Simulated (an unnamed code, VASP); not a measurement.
**TiSi2 in VASP and in the unnamed code**

```
Ti Si
1.0
    -1.42775    1.65469    4.06256
     1.42775   -1.65469    4.06256
     1.42775    1.65469   -4.06256
Ti Si
1 2
Direct
  0.00000 0.00000 0.00000
  0.32489 0.32489 0.00000
  0.67511 0.67511 0.00000
```

Alike in both runs: task single point; functional LDA; k mesh 18 × 18 × 18; occupations gaussian, width 0.15 eV; no spin polarisation.

|  | VASP | unnamed code |
| --- | --- | --- |
| version | VASP 6.6.1 | unnamed code |
| potentials or method | VASP PAW LDA potentials, release 64 (Ti_sv, Si) | scalar-relativistic, plane waves, PAW |
| plane-wave cutoff (eV) | 520 | 520 |
| valence electrons in the cell | 20 | 20 |

```tsv
	VASP	unnamed code	unnamed code less VASP
gap on the k mesh at the Fermi level (eV)	none	none	-
pressure (GPa)	9.8	9.6	-0.21
traceless stress, the component that is largest in VASP (GPa)	1.53	1.50	-0.034
rms of the force components (eV/Å)	0.254	0.255	+0.0009
```

The unnamed code warns that its potentials were made for another functional, while VASP's fit it. LDA's correlation is that of Perdew and Zunger in VASP and of Perdew and Wang (1992) in the unnamed code. Atom by atom the forces differ by 0.001 eV/Å (rms over components). A gap of «none» marks a metal or a gap that the smearing closes.

Cost of the runs:

|  | VASP | unnamed code |
| --- | --- | --- |
| wall time | not given | 31 s |
| run on | 1 core | 2 threads |
| processor | AMD EPYC 7R43 (Zen 3) | Arm Neoverse N1 |
| launch command | `mpirun -np 1 vasp_std > vasp.out` | `dft run input.yaml --threads 2 --pin off --max-ram 4096MiB --backend cpu --events-out ev --progress --plain --runs-dir out` |

Each time is that of a single run on a host shared with other jobs, which can slow it. A run may also have computed things that aren't shown. The unnamed code was a development build.
